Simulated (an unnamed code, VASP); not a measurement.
**One calculation of BN, two programs**

The input INCAR:

```
SYSTEM = BN
PREC     = Accurate       ! precision mode
ENCUT    = 520            ! plane-wave cutoff, eV
EDIFF    = 1E-7           ! SCF threshold, eV
ISMEAR   = 0              ! smearing method
SIGMA    = 0.05           ! smearing width, eV
LREAL    = .False.        ! projectors in reciprocal space
LASPH    = .True.         ! aspherical terms in the spheres
NELM     = 80             ! most SCF steps
ALGO     = Normal         ! electronic algorithm
ISIF     = 2              ! what is computed and relaxed
LWAVE    = .False.        ! write WAVECAR
LCHARG   = .False.        ! write CHGCAR
IBRION   = 2              ! ionic algorithm
NSW      = 50             ! ionic steps
EDIFFG   = -0.01          ! ionic threshold
```

Contents of KPOINTS:

```
regular mesh
0
Gamma
  12 12 4
  0 0 0
```

File POSCAR:

```
BN
1.0
    2.3059555345      0.0000000000      0.0000000000
   -1.1529777672      2.1549757989      0.0000000000
    0.0000000000      0.0000000000      6.9713748937
B N
2 2
Direct
    0.3333333333      0.6666666667      0.2500000000
    0.6666666667      0.3333333333      0.7500000000
    0.3333333333      0.6666666667      0.7500000000
    0.6666666667      0.3333333333      0.2500000000
```

Input for the unnamed code:

```yaml
crystal:
  lattice:
    - [2.3059555345, 0.0, 0.0]
    - [-1.1529777672, 2.1549757989, 0.0]
    - [0.0, 0.0, 6.9713748937]
  atoms:
    - { symbol: B, position: [0.3333333333, 0.6666666667, 0.25] }
    - { symbol: B, position: [0.6666666667, 0.3333333333, 0.75] }
    - { symbol: "N", position: [0.3333333333, 0.6666666667, 0.75] }
    - { symbol: "N", position: [0.6666666667, 0.3333333333, 0.25] }
basis:
  ecutwfc: 520.0
kpoints:
  mp_grid: { grid: [12, 12, 4] }
hamiltonian:
  xc: lda
  pseudopotentials: { kind: paw, paw: { folder: soft_1 } }
scf:
  occupations: { method: gaussian, width: 0.05 }
output:
  forces: true
  stress: true
  eigenvalues: true
relax:
  adjacent_minimum: "off"
  f_tol: 0.01
  max_steps: 30
```

Change from the starting cell: normal strain along x -0.0733, normal strain along z +0.0733.

Alike in both runs: task relaxation of the atoms; functional LDA; k mesh 12 × 12 × 4; occupations gaussian, width 0.05 eV; no spin polarisation.

|  | VASP | unnamed code |
| --- | --- | --- |
| version | VASP 6.6.1 | unnamed code |
| potentials or method | VASP PAW LDA potentials, release 64 (B, N) | scalar-relativistic, plane waves, PAW |
| plane-wave cutoff (eV) | 520 | 520 |
| valence electrons in the cell | 16 | 16 |

The unnamed code gave:

| Quantity | Value |
| --- | --- |
| gap on the k mesh at the Fermi level, each at its own relaxed structure (eV) | 3.94 |

Question: Estimate VASP's values.

Answer: gap on the k mesh at the Fermi level, each at its own relaxed structure (eV): 3.79.

The unnamed code warns that its potentials were made for another functional, while VASP's fit it. LDA's correlation is that of Perdew and Zunger in VASP and of Perdew and Wang (1992) in the unnamed code. The unnamed code's warnings: stress scf threshold loose.

How long it took:

- unnamed code: 9.3 s of wall time on 1 thread of an Intel Xeon 6975P-C (Granite Rapids), started by `dft run input.yaml --threads 1 --pin off --max-ram 2048MiB --backend cpu --events-out ev --progress --plain --runs-dir out`.

Each run was timed once on a shared host, so it is rough. The unnamed code's time covers its whole relaxation, of 5 steps. The unnamed code was a development build.
